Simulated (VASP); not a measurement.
# BN (P6_3/mmc) in VASP: elastic constants with PBE

Aim: the elastic constants of BN with PBE.

All numbers are computed with VASP 6.6.1; they aren't measurements. Logs are shortened: lines on timing, memory, paths and dates and some standing lists are left out, and cuts for length are marked.

**1. The cell of the first run**

It takes space group P6_3/mmc (No. 194, hexagonal). The conventional cell has a = 2.498 Å, b = 2.498 Å, c = 6.636 Å, α = 90.00°, β = 90.00°, γ = 120.00°. B (site symmetry -6m2) has 3 N at 1.44 Å within 1.9 Å. N (site symmetry -6m2) has 3 B at 1.44 Å within 1.9 Å.

**2. Elastic constants, PBE**

Input file INCAR:

```
ALGO = Normal ; EDIFF = 1E-8
ENCUT = 600 ; GGA = PE
IBRION = 6 ; ISIF = 3
ISMEAR = 0 ; LASPH = True
LCHARG = False ; LREAL = False
LWAVE = False ; NBANDS = 16
NELM = 100 ; NFREE = 2
NSW = 1 ; POTIM = 0.015
PREC = Accurate ; SIGMA = 0.01
```

Input file KPOINTS:

```
k-points
0
Gamma
  12 12 4
```

Input file POSCAR:

```
BN
1.0
    2.4982400000      0.0000000000      0.0000000000
   -1.2491200000      2.1635390000      0.0000000000
    0.0000000000      0.0000000000      6.6357000000
B N
2 2
Direct
    0.3333333333      0.6666666667      0.2500000000
    0.6666666667      0.3333333333      0.7500000000
    0.3333333333      0.6666666667      0.7500000000
    0.6666666667      0.3333333333      0.2500000000
```

Potentials or basis: VASP PAW PBE potentials, release 64 (B, N).

The run is started by

```
$ cat potpaw_PBE.64/B/POTCAR potpaw_PBE.64/N/POTCAR > POTCAR
$ mpirun -np 1 vasp_std > vasp.out
```

OUTCAR:

```text
EDIFF = 1E-8
   ENCUT = 600
   GGA = PE
   IBRION = 6
   ISIF = 3
   ISMEAR = 0
   LASPH = True
   LREAL = False
   NELM = 100
   NFREE = 2
   NSW = 1
   POTIM = 0.015
   PREC = Accurate

 ion  position               nearest neighbor table
   1  0.333  0.667  0.250-   4 1.44   4 1.44   4 1.44
   2  0.667  0.333  0.750-   3 1.44   3 1.44   3 1.44
   3  0.333  0.667  0.750-   2 1.44   2 1.44   2 1.44
   4  0.667  0.333  0.250-   1 1.44   1 1.44   1 1.44

  LATTYP: Found a hexagonal cell.
 ALAT       =     2.4982400000
 C/A-ratio  =     2.6561499296

  Lattice vectors:

 A1 = (   2.4982400000,   0.0000000000,   0.0000000000)
 A2 = (  -1.2491200000,   2.1635390000,   0.0000000000)
 A3 = (   0.0000000000,   0.0000000000,   6.6357000000)

Analysis of symmetry for initial positions (statically):
=====================================================================
 Subroutine PRICEL returns:
 Original cell was already a primitive cell.

 Routine SETGRP: Setting up the symmetry group for a
 hexagonal supercell.

 Subroutine GETGRP returns: Found 24 space group operations
 (whereof 12 operations were pure point group operations)
 out of a pool of 24 trial point group operations.

The static configuration has the point symmetry D_3d.
 The point group associated with its full space group is D_6h.

Analysis of symmetry for dynamics (positions and initial velocities):
=====================================================================
 Subroutine PRICEL returns:
 Original cell was already a primitive cell.

 Routine SETGRP: Setting up the symmetry group for a
 hexagonal supercell.

 Subroutine GETGRP returns: Found 24 space group operations
 (whereof 12 operations were pure point group operations)
 out of a pool of 24 trial point group operations.

The dynamic configuration has the point symmetry D_3d.
 The point group associated with its full space group is D_6h.

 Subroutine INISYM returns: Found 24 space group operations
[... 811 lines left out ...]
  ---------------------------------------------------
  ext. energy  EPLUGINS =         0.00000000
  ---------------------------------------------------
  free energy    TOTEN  =       -35.15189277 eV

  energy without entropy =      -35.15189277  energy(sigma->0) =      -35.15189277

 E-fermi :   2.4039     XC(G=0): -10.0889

 val. band max:        2.3080653290   @ k =   0.3333   0.3333   0.5000
 cond. band min:       6.5939310621   @ k =   0.5000   0.0000   0.0000
 fundamental gap:      4.2858657331
 Fermi energy:         2.4038675765

 k-point     1 :       0.0000    0.0000    0.0000
  band No.  band energies     occupation
      1     -15.5319      2.00000
      2     -15.2368      2.00000
      3      -3.9425      2.00000
      4      -1.8139      2.00000
      5       0.9869      2.00000
      6       0.9869      2.00000
[... 478 lines left out ...]
  FREE ENERGIE OF THE ION-ELECTRON SYSTEM (eV)
  ---------------------------------------------------
  free  energy   TOTEN  =       -35.1518927729 eV

  energy  without entropy=      -35.1518927729  energy(sigma->0) =      -35.15189277

 INTERNAL STRAIN TENSORS FROM STRAINED CELLS
 ============================================

 INTERNAL STRAIN TENSOR FOR ION    1 for displacements in x,y,z  (eV/Angst):
          X           Y           Z          XY          YZ          ZX
  --------------------------------------------------------------------------------
  x     0.00000     0.00000     0.00000   -13.11403     0.00000     0.00000
  y   -13.15716    13.20598    -0.00000    -0.00013    -0.00003    -0.00003
  z    -0.00000     0.00000     0.00000    -0.00000     0.00109    -0.00000

 INTERNAL STRAIN TENSORS FROM DISPLACED ATOMS
 ============================================

 INTERNAL STRAIN TENSOR FOR ION    1 for displacements in x,y,z  (eV/Angst):
          X           Y           Z          XY          YZ          ZX
  --------------------------------------------------------------------------------
  x     0.00000     0.00000     0.00000   -13.12972     0.00000     0.00000
  y   -13.12972    13.12972     0.00000     0.00000     0.00000     0.00000
  z     0.00000    -0.00000    -0.00000     0.00000    -0.00000     0.00000

 INTERNAL STRAIN TENSOR FOR ION    4 for displacements in x,y,z  (eV/Angst):
          X           Y           Z          XY          YZ          ZX
  --------------------------------------------------------------------------------
  x     0.00000     0.00000     0.00000    13.30191     0.00000     0.00000
  y    13.30191   -13.30190     0.00000     0.00000     0.00000     0.00000
  z     0.00000     0.00000     0.00000     0.00000    -0.00000     0.00000

 Eigenvectors and eigenvalues of the dynamical matrix
 ----------------------------------------------------

   1 f  =   41.102694 THz   258.255844 2PiTHz 1371.038299 cm-1   169.987008 meV
             X         Y         Z           dx          dy          dz
     -0.000000  1.442359  1.658925     0.531182   -0.000000   -0.000000
      1.249120  0.721180  4.976775     0.531182   -0.000000   -0.000000
     -0.000000  1.442359  4.976775    -0.466740    0.000000    0.000000
      1.249120  0.721180  1.658925    -0.466740    0.000000   -0.000000
[... 71 lines left out ...]
  12 f/i=    0.001015 THz     0.006380 2PiTHz    0.033871 cm-1     0.004199 meV
             X         Y         Z           dx          dy          dz
     -0.000000  1.442359  1.658925    -0.148704    0.442417    0.000000
      1.249120  0.721180  4.976775    -0.148704    0.442417    0.000000
     -0.000000  1.442359  4.976775    -0.169235    0.503501    0.000000
      1.249120  0.721180  1.658925    -0.169235    0.503501    0.000000

--------------------------------------------------------------------------------------------------------

 ELASTIC MODULI CONTR FROM IONIC RELAXATION (kBar)
 Direction    XX          YY          ZZ          XY          YZ          ZX
 --------------------------------------------------------------------------------
 XX        -381.9744    381.9743     -0.0000     -0.0000     -0.0000      0.0000
 YY         381.9743   -381.9741      0.0000      0.0000      0.0000      0.0000
 ZZ          -0.0000      0.0000     -0.0000     -0.0000     -0.0000      0.0000
 XY          -0.0000      0.0000     -0.0000   -381.9743      0.0000      0.0000
 YZ          -0.0000      0.0000     -0.0000      0.0000     -0.0000      0.0000
 ZX           0.0000      0.0000      0.0000      0.0000      0.0000      0.0000
 --------------------------------------------------------------------------------

 TOTAL ELASTIC MODULI (kBar)
 Direction    XX          YY          ZZ          XY          YZ          ZX
 --------------------------------------------------------------------------------
 XX        8946.1784   2095.4606      4.9361     -0.0000     -0.0000     -0.0000
 YY        2095.4606   8946.1734      4.9361      0.0000      0.0000     -0.0000
 ZZ           4.9361      4.9361    304.4272     -0.0000     -0.0000      0.0000
 XY          -0.0000      0.0000     -0.0000   3425.3577     -0.0000      0.0000
 YZ          -0.0000      0.0000     -0.0000      0.0000     26.3538      0.0000
 ZX           0.0000     -0.0000      0.0000      0.0000      0.0000     26.3557
 --------------------------------------------------------------------------------
```

stdout:

```text
POSCAR found type information on POSCAR B N
 POSCAR found :  2 types and       4 ions
 scaLAPACK will be used
 LDA part: xc-table for (Slater+PW92), standard interpolation
 POSCAR, INCAR and KPOINTS ok, starting setup
 FFT: planning ... GRIDC
 FFT: planning ... GRID_SOFT
 FFT: planning ... GRID
 WAVECAR not read
 entering main loop
 Found     4 degrees of freedom:
 Adding 6 more for cell shape distortion
 Finite differences POTIM= 0.01500 DOF=  10
 bond charge predicted
 Finite differences progress:
 bond charge predicted
 Finite differences progress:
 bond charge predicted
 Finite differences progress:
 bond charge predicted
 Finite differences progress:
 bond charge predicted
 Finite differences progress:
 bond charge predicted
 Finite differences progress:
 bond charge predicted
 Finite differences progress:
 bond charge predicted
 Finite differences progress:
 bond charge predicted
 Finite differences progress:
 bond charge predicted
 Finite differences progress:
 bond charge predicted
 Finite differences progress:
 bond charge predicted
 Finite differences progress:
 bond charge predicted
 Finite differences progress:
 bond charge predicted
 Finite differences progress:
 bond charge predicted
 Finite differences progress:
 bond charge predicted
 Finite differences progress:
 bond charge predicted
 Finite differences progress:
 bond charge predicted
 Finite differences progress:
 bond charge predicted
 Finite differences progress:
 bond charge predicted
 Finite differences progress:
```

Run time: 32 min. Hardware: 1 thread of Intel Xeon 8259CL, shared host; peak memory 0.36 GiB.

Results:

```yaml
Voigt_bulk_modulus: 254 GPa
Highest_phonon_frequency_at_Γ_LO-TO_splitting_left_out: 1371 cm⁻¹
```

Phonon frequencies in cm⁻¹ (negative: imaginary):
| q point | frequencies |
| --- | --- |
| (0.000, 0.000, 0.000) | 0 0 0 44 44 124 743 795 1371 1371 1371 1371 |

Elastic tensor in Voigt notation (GPa, in the Cartesian axes of the cell as first typed):
```
901 216   5   0   0   0
216 901   5   0   0   0
  5   5  33   0   0   0
  0   0   0   3   0   0
  0   0   0   0   3   0
  0   0   0   0   0 343
```

Clamped-ion elastic tensor (GPa):
```
939 177   5   0   0   0
177 939   5   0   0   0
  5   5  33   0   0   0
  0   0   0   3   0   0
  0   0   0   0   3   0
  0   0   0   0   0 381
```

Pressure term: the pressures along x, y and z are 6.1, 6.1 and 2.7 GPa, from the first "in kB" line of OUTCAR. VASP's IBRION = 6 tables leave the pressure out of the nine constants of the upper-left block (C11, C12, …, C33). This is a convention, and it matters only for a stressed cell: the moduli and the test of stability need the slopes of stress against strain, which include it. So each of those nine had the mean of the pressures along its two axes added, and the others, such as C44, are unchanged. For a stress that isn't hydrostatic this is approximate, and the constants may still be off by about 3.4 GPa. That makes C11 901 GPa in place of 895, and the Voigt bulk modulus 254 GPa in place of 249. The table in the OUTCAR excerpt is as VASP printed it.

Caveat: the cell is under stress, which shifts elastic constants; this functional lacks dispersion, which binds layers or chains, so the pressure and a relaxed spacing across them are unreliable.
